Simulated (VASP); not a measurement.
Write the native input for VASP 6.6.1 that does the following.

```yaml
Task: relaxation of the atoms
Functional: PBE
Dispersion: D3(BJ)
Potentials_or_basis: VASP PAW PBE potentials, release 64 (C)
Cutoff: 520 eV
k_mesh: 15 × 15 × 1
Occupations: gaussian, width 0.1 eV
Spin: no spin polarisation
Dipole_correction: yes
Atoms_held_fixed_from_0: "[1]"
Further_INCAR_settings: ALGO = Normal; EDIFF = 1e-07; IBRION = 2; EDIFFG = -0.003; NSW = 40
Atoms_held_along_some_axes_from_0: atom 0 along a and b; atom 2 along a and b; atom 3 along a and b
```

The structure of C lies in POSCAR:

```
C
1.0
    2.4656524409      0.0000000000      0.0000000000
   -1.2328262205      2.1353176507      0.0000000000
    0.0000000000      0.0000000000     17.5000663885
C
4
Selective dynamics
Direct
    0.6666666667      0.3333333333      0.2571429531  F F T
    0.3333333333      0.6666666667      0.2571428300  F F F
    0.6666666667      0.6666666667      0.4611442811  F F T
    0.3333333333      1.0000000000      0.4611443433  F F T
```

This cell differs from its parent crystal: layers slid over each other.

One way to write it, as run:

INCAR

```
  ALGO = Normal
  DIPOL = 0.5 0.5 0.359
  EDIFF = 1E-7
  EDIFFG = -0.003
  ENCUT = 520
  GGA = PE
  IBRION = 2
  IDIPOL = 3
  ISIF = 2
  ISMEAR = 0
  IVDW = 12
  LASPH = T
  LCHARG = F
  LDIPOL = T
  LREAL = F
  LWAVE = F
  NELM = 100
  NSW = 40
  PREC = Accurate
  SIGMA = 0.1
```

KPOINTS

```
k-points
0
Gamma
  15 15 1
```

Potentials or basis: VASP PAW PBE potentials, release 64 (C).

The run is started by

```console
$ cat potpaw_PBE.64/C/POTCAR > POTCAR
$ mpirun -np 1 vasp_std > vasp.out
```

Results of the run:

| Item | Value |
| --- | --- |
| Energy gained by relaxing | 0.4 meV/atom |
| Ionic steps | 15 |
| Dispersion energy per atom | -0.117 eV |

Caveat: the cell differs from its parent crystal (layers slid over each other).

Wall time 23 min on 1 thread of AMD EPYC (Zen 3), on a shared host, peak memory 0.24 GiB.
